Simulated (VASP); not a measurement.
## Zn: single point with r2SCAN

Zn:

```
Zn
1.0
     2.65319    0.00000    0.00000
    -1.32659    2.29773    0.00000
     0.00000    0.00000    4.90257
Zn
2
Cartesian
  0.0000 1.5318 1.2256
  1.3266 0.7659 3.6769
```

| Quantity | Value |
| --- | --- |
| Program | VASP 6.6.1 |
| Task | single point |
| Functional | r2SCAN |
| Potentials or basis | VASP PAW PBE potentials, release 64 (Zn) |
| Cutoff | 520 eV |
| k mesh | 23 × 23 × 11 |
| Occupations | fermi-dirac, width 0.1 eV |
| Spin | no spin polarisation |

```yaml
Pressure: -2.9 GPa
Band_gap_on_the_k_mesh: zero (bands 12 and 13 overlap by 4.72 eV)
```

Stress tensor (GPa, compression positive):
```
-3.36  0.00  0.00
 0.00 -3.36  0.00
 0.00  0.00 -1.83
```

Levels at points of the mesh, in eV from the Fermi level:
| k point | band 9 | band 10 | band 11 | band 12 | band 13 | band 14 | band 15 | band 16 |
| --- | --- | --- | --- | --- | --- | --- | --- | --- |
| (0.00, 0.00, 0.00) | -7.66 | -7.44 | -7.44 | -3.88 | -3.07 | 14.69 | 18.21 | 18.56 |

Wall time 4.6 min on 1 thread of Intel(R) Xeon(R) 6975P-C (Granite Rapids), with other jobs on the host, peak memory 0.26 GiB.

Caveat: the PAW data sets were made with another functional, which shifts forces and pressure a little.
